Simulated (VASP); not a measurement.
A run of VASP 6.6.1:

The input POSCAR:

```
SnSe2
1.0
    3.7599058593      0.0000000000      0.0000000000
   -1.8799529297      3.2561739900      0.0000000000
    0.0000000000      0.0000000000     30.5319178408
Sn Se
1 2
Direct
    0.3333333333      0.6666666667      0.2947734907
    0.6666666667      0.3333333333      0.3505996311
    0.6666666667      0.3333333333      0.2389473503
```

Contents of INCAR.step1:

```
PREC     = Accurate       # precision mode
ENCUT    = 520            # plane-wave cutoff, eV
ISMEAR   = -1             # smearing method
SIGMA    = 0.02           # smearing width, eV
LREAL    = False          # projectors in reciprocal space
LASPH    = True           # aspherical terms in the spheres
NELM     = 60             # most SCF steps
LDIPOL   = True         
IDIPOL   = 3            
DIPOL    = 0.5 0.5 0.295
NBANDS   = 20             # bands
GGA      = PE             # functional
ALGO     = Normal         # electronic algorithm
EDIFF    = 1E-4           # SCF threshold, eV
LWAVE    = True           # write WAVECAR
LCHARG   = False          # write CHGCAR
```

The input INCAR.step2:

```
PREC     = Accurate       # precision mode
ENCUT    = 520            # plane-wave cutoff, eV
EDIFF    = 1E-6           # SCF threshold, eV
ISMEAR   = -1             # smearing method
SIGMA    = 0.02           # smearing width, eV
LREAL    = False          # projectors in reciprocal space
LASPH    = True           # aspherical terms in the spheres
NELM     = 60             # most SCF steps
ALGO     = Normal         # electronic algorithm
ISIF     = 2              # what is computed and relaxed
LWAVE    = False          # write WAVECAR
LCHARG   = False          # write CHGCAR
LDIPOL   = True         
IDIPOL   = 3            
DIPOL    = 0.5 0.5 0.295
METAGGA  = R2SCAN         # meta-GGA
LMIXTAU  = True         
NBANDS   = 20             # bands
ISTART   = 1
```

KPOINTS

```
regular mesh
0
Gamma
  12 12 1
```

Potentials or basis: VASP PAW PBE potentials, release 64 (Sn_d, Se).

Command:

```sh
$ cat potpaw_PBE.64/Sn_d/POTCAR potpaw_PBE.64/Se/POTCAR > POTCAR
$ cp INCAR.step1 INCAR
$ mpirun -np 1 vasp_std > vasp.out
$ cp INCAR.step2 INCAR
$ mpirun -np 1 vasp_std > vasp.out
```

Hardware: 1 thread of Intel(R) Xeon(R) Platinum 8259CL CPU @ 2.50GHz (Skylake/Cascade Lake) (shared host).

**Question.** Estimate the wall time of this run.

**Answer.** Wall time 19 min on 1 thread of Intel(R) Xeon(R) Platinum 8259CL CPU @ 2.50GHz (Skylake/Cascade Lake), with other jobs on the host, peak memory 0.55 GiB. Counts: k points 19.
